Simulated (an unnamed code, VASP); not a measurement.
# Ga2CuAs2: VASP beside the unnamed code

```xyz
5
Lattice="4.0137 0.0000 0.0000 0.0000 4.0137 0.0000 0.0000 0.0000 21.6701" Properties=species:S:1:pos:R:3 pbc="T T T"
As    0.0000    2.0069    4.0000
As    2.0069    0.0000    6.9620
Ga    2.0069    2.0069    5.4191
Ga    0.0000    0.0000    8.3701
Cu    1.5051    2.0069   10.8701
```

Alike in both runs: task single point; functional PBE; dispersion D3(BJ); k mesh 7 × 7 × 1; occupations gaussian, width 0.05 eV; collinear spin.

|  | VASP | unnamed code |
| --- | --- | --- |
| version | VASP 6.6.1 | unnamed code |
| potentials or method | VASP PAW PBE potentials, release 64 (As, Ga_d, Cu) | scalar-relativistic, plane waves, PAW |
| plane-wave cutoff (eV) | 520 | 420 |
| valence electrons in the cell | 47 | 75 |

```tsv
	VASP	unnamed code	unnamed code less VASP
gap on the k mesh at the Fermi level (eV)	none	none	-
rms of the force components (eV/Å)	0.324	0.322	-0.0017
net moment per atom (μB)	0.02	0.02	0.000
```

A gap of «none» marks a metal or a gap that the smearing closes. VASP's potentials hold 47 valence electrons a cell and the unnamed code's 75, so a difference there can come from the potentials and not from the codes. The unnamed code's warnings: seeded moment not kept.

How long it took:

- unnamed code: 204 s of wall time on 1 thread of an Arm Neoverse N1, started by `dft run input.yaml --threads 1 --pin off --max-ram 3072MiB --backend cpu --events-out ev --progress --plain --runs-dir out`.

Each run was timed once on a shared host, so it is rough. A run may also have computed things that aren't shown. The unnamed code was a development build. These times show the scale of the cost.
